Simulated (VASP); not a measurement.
A run of VASP 6.6.1 is set up as follows.

File INCAR:

```
  PREC = Accurate
  ENCUT = 520
  EDIFF = 1E-6
  ISMEAR = -1
  SIGMA = 0.01
  LREAL = Auto
  LASPH = True
  NELM = 100
  ALGO = Normal
  ISIF = 2
  LWAVE = False
  LCHARG = False
  GGA = PE
  NELECT = 192.0
  NBANDS = 120
```

The input KPOINTS:

```
Automatic mesh
0
Gamma
  3 3 2
```

POSCAR

```
Mg12TeF23
1.0
    4.6151966100      4.6151966100      0.0000000000
   -4.6151966100      4.6151966100      0.0000000000
    0.0000000000      0.0000000000      9.1433505300
Mg Te F
12 1 23
Direct
    0.4598936141      0.0000000000      0.1937284760
    0.4995358246      0.0000000000      0.5000000000
    0.4598936141      0.0000000000      0.8062715240
    0.0121835424      0.5000000000      0.1681129858
   -0.0214445323      0.5000000000      0.5000000000
    0.0121835424      0.5000000000      0.8318870142
    0.0709328418      0.0000000000      0.0000000000
   -0.0162439891      0.0000000000      0.3316670002
   -0.0162439891      0.0000000000      0.6683329998
    0.5073511622      0.5000000000      0.0000000000
    0.4893338608      0.5000000000      0.3372433708
    0.4893338608      0.5000000000      0.6627566292
    0.7229536987      0.0000000000      0.0000000000
    0.6863128754      0.0000000000      0.3420101613
    0.6863128754      0.0000000000      0.6579898387
    0.2023221161      0.5000000000      0.0000000000
    0.1892222802      0.5000000000      0.3499195078
    0.1892222802      0.5000000000      0.6500804922
    0.4673413197      0.6916956867      0.1792115395
    0.5065994669      0.6967277551      0.5000000000
    0.4673413197      0.6916956867      0.8207884605
    0.0609763214      0.2034006552      0.1815845436
   -0.0276046499      0.1982669404      0.5000000000
    0.0609763214      0.2034006552      0.8184154564
    0.3320526416      0.0000000000      0.0000000000
    0.2853691912      0.0000000000      0.3584328750
    0.2853691912      0.0000000000      0.6415671250
    0.8115994714      0.5000000000      0.0000000000
    0.7956469141      0.5000000000      0.3244656212
    0.7956469141      0.5000000000      0.6755343788
    0.4673413197      0.3083043133      0.1792115395
    0.5065994669      0.3032722449      0.5000000000
    0.4673413197      0.3083043133      0.8207884605
    0.0609763214      0.7965993448      0.1815845436
   -0.0276046499      0.8017330596      0.5000000000
    0.0609763214      0.7965993448      0.8184154564
```

Potentials or basis: VASP PAW PBE potentials, release 64 (Mg, Te, F).

Launch:

```bash
$ cat potpaw_PBE.64/Mg/POTCAR potpaw_PBE.64/Te/POTCAR potpaw_PBE.64/F/POTCAR > POTCAR
$ mpirun -np 1 vasp_std > vasp.out
```

(1) Predict the largest force.

Answers

(1) 0.101 eV/Å.

Caveat: the cell carries a net charge on a neutralising background, which shifts energy and pressure.

Timing: the PBE single point behind this (36 atoms in its input) took 11 min of wall time on one MPI rank of Intel Xeon Platinum 8259CL (Skylake/Cascade Lake). The host was shared with other jobs.
